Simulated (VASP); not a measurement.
A run of VASP 6.6.1:

INCAR

```
  PREC = Accurate
  ENCUT = 410
  EDIFF = 1E-6
  ISMEAR = 0
  SIGMA = 0.1
  LREAL = F
  LASPH = T
  NELM = 120
  ALGO = Normal
  ISIF = 2
  LWAVE = F
  LCHARG = F
  LDIPOL = T
  IDIPOL = 3
  DIPOL = 0.5 0.5 0.500
  GGA = PE
  NBANDS = 16
  GGA_COMPAT = F
  NELMDL = -8
```

The input KPOINTS:

```
regular mesh
0
Gamma
  12 12 1
```

The input POSCAR:

```
SiGe
1.0
    3.8960000000      0.0000000000      0.0000000000
   -1.9480000000      3.3740349732      0.0000000000
    0.0000000000      0.0000000000     28.0000000000
Si Ge
1 1
Direct
    0.3333333333      0.6666666667      0.5076607143
    0.6666666667      0.3333333333      0.4923392857
```

Potentials or basis: VASP PAW PBE potentials, release 64 (Si, Ge_d).

Command:

```bash
$ cat potpaw_PBE.64/Si/POTCAR potpaw_PBE.64/Ge_d/POTCAR > POTCAR
$ mpirun -np 1 vasp_std > vasp.out
```

Hardware: 1 thread of Intel Xeon 8481C, with other jobs on the host.

How long does it take, and how much memory?

Run time: 2.2 min on 1 thread of Intel Xeon 8481C, with other jobs on the host, peak memory 0.42 GiB. Counts: scf iterations 25, k points 19.
